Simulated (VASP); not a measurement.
Wanted: the native input for a VASP 6.6.1 run.

```yaml
Task: single point
Functional: PBE
Potentials_or_basis: VASP PAW PBE potentials, release 64 (Si, Co)
Cutoff: 520 eV
k_mesh: 12 × 12 × 1
Occupations: methfessel-paxton, width 0.1 eV
Spin: no spin polarisation
Dipole_correction: yes
Further_INCAR_settings: ALGO = Normal; EDIFF = 1e-06; NBANDS = 16; NELMDL = -8
```

The structure of CoSi2 lies in POSCAR:

```
CoSi2
1.0
    3.6174700551      0.0000000000      0.0000000000
   -1.8087350275      3.1328209651      0.0000000000
    0.0000000000      0.0000000000     19.8199016770
Si Co
2 1
Direct
    0.0000000000      0.0000000000      0.6156137298
    0.3333333333      0.6666666667      0.6930060779
    0.6666666667      0.3333333333      0.6554716260
```

One way to write it, as run:

INCAR

```
PREC = Accurate ; ENCUT = 520
EDIFF = 1E-6 ; ISMEAR = 1
SIGMA = 0.1 ; LREAL = False
LASPH = True ; NELM = 120
ALGO = Normal ; ISIF = 2
LWAVE = False ; LCHARG = False
LDIPOL = True ; IDIPOL = 3
DIPOL = 0.5 0.5 0.655 ; GGA = PE
NBANDS = 16 ; GGA_COMPAT = False
NELMDL = -8
```

KPOINTS

```
regular mesh
0
Gamma
  12 12 1
```

Potentials or basis: VASP PAW PBE potentials, release 64 (Si, Co).

Launch:

```sh
$ cat potpaw_PBE.64/Si/POTCAR potpaw_PBE.64/Co/POTCAR > POTCAR
$ mpirun -np 1 vasp_std > vasp.out
```

Results of the run:

| Quantity | Value |
| --- | --- |
| Largest force | 0.501 eV/Å |
| Band gap on the k mesh | zero (an odd number of electrons rules out a gap without spin polarisation) |

Caveat: an odd number of electrons without spin polarisation forces a metal; a magnetic or distorted state may lie lower.

Wall time 2.2 min on 1 thread of Intel Xeon 8481C, on a shared host, peak memory 0.33 GiB.
